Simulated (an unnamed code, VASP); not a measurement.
## BaScC2 in VASP and in the unnamed code

Contents of INCAR:

```
SYSTEM = BaScC2
PREC = Accurate ; ENCUT = 520
EDIFF = 1E-6 ; ISMEAR = 0
SIGMA = 0.1 ; LREAL = .False.
LASPH = .True. ; NELM = 150
ALGO = Normal ; ISIF = 2
LWAVE = .False. ; LCHARG = .True.
ISPIN = 2 ; MAGMOM = 0 0 0 0 1 1 1 1
LORBIT = 11 ; LMAXMIX = 4
GGA = PE ; LELF = .True.
LVHAR = .True. ; NBANDS = 43
```

Contents of KPOINTS:

```
Automatic mesh
0
Gamma
  4 4 2
  0 0 0
```

File POSCAR:

```
BaScC2
1.0
    3.1740688300     -3.6111431900      0.0000000000
    3.1740688300      3.6111431900      0.0000000000
    0.0000000000      0.0000000000      8.1943588900
Ba Sc C
2 2 4
Direct
    0.5000000000      0.5000000000      0.0000000000
    0.5000000000      0.5000000000      0.5000000000
    0.0000000000      0.0000000000      0.0000000000
    0.0000000000      0.0000000000      0.5000000000
    0.7616808200      0.6978754900      0.2500000000
    0.2383191800      0.3021245100      0.7500000000
    0.3021245100      0.2383191800      0.2500000000
    0.6978754900      0.7616808200      0.7500000000
```

Input for the unnamed code:

```yaml
crystal:
  lattice:
    - [3.17406883, -3.61114319, 0.0]
    - [3.17406883, 3.61114319, 0.0]
    - [0.0, 0.0, 8.19435889]
  atoms:
    - { symbol: Ba, position: [0.5, 0.5, 0.0] }
    - { symbol: Ba, position: [0.5, 0.5, 0.5] }
    - { symbol: Sc, position: [0.0, 0.0, 0.0] }
    - { symbol: Sc, position: [0.0, 0.0, 0.5] }
    - { symbol: C, position: [0.76168082, 0.69787549, 0.25], spin: 1.0 }
    - { symbol: C, position: [0.23831918, 0.30212451, 0.75], spin: 1.0 }
    - { symbol: C, position: [0.30212451, 0.23831918, 0.25], spin: 1.0 }
    - { symbol: C, position: [0.69787549, 0.76168082, 0.75], spin: 1.0 }
basis:
  ecutwfc: 420
kpoints:
  mp_grid: { grid: [4, 4, 2] }
hamiltonian:
  xc: pbe
scf:
  occupations: { method: gaussian, width: 0.1 }
  lower_state_search: "off"
output:
  forces: true
  stress: true
  eigenvalues: true
  populations: true
magnetization:
  spin_polarized: true
```

Alike in both runs: task single point; functional PBE; k mesh 4 × 4 × 2; occupations gaussian, width 0.1 eV; collinear spin.

|  | VASP | unnamed code |
| --- | --- | --- |
| version | VASP 6.6.1 | unnamed code |
| potentials or method | VASP PAW PBE potentials, release 64 (Ba_sv, Sc_sv, C) | scalar-relativistic, plane waves, PAW |
| plane-wave cutoff (eV) | 520 | 420 |
| valence electrons in the cell | 58 | 58 |

VASP gave:

| Item | Value |
| --- | --- |
| gap on the k mesh at the Fermi level (eV) | none |
| pressure (GPa) | 0.1 |
| traceless stress, the component that is largest in VASP (GPa) | -5.16 |
| rms of the force components (eV/Å) | 1.141 |
| net moment per atom (μB) | 0.03 |

What did the unnamed code give for the same quantities?

gap on the k mesh at the Fermi level (eV): none; pressure (GPa): -1.0; traceless stress, the component that is largest in VASP (GPa): -5.33; rms of the force components (eV/Å): 1.072; net moment per atom (μB): 0.00.

Atom by atom the forces differ by 0.070 eV/Å (rms over components). A gap of «none» marks a metal or a gap that the smearing closes. The unnamed code's warnings: seeded moment not kept.

The k mesh is coarse, so the values compare programs but aren't converged. Neither program's run includes spin-orbit coupling.

How long it took:

- unnamed code: 99 s of wall time on 1 thread of an Intel Xeon at 2.5 GHz (Skylake/Cascade Lake), started by `dft run input.yaml --threads 1 --pin off --max-ram 2560MiB --backend cpu --events-out ev --progress --plain --runs-dir out`.

Each run was timed once on a host shared with other jobs, which can slow it. A time includes anything else that the run computed. The unnamed code was a development build.
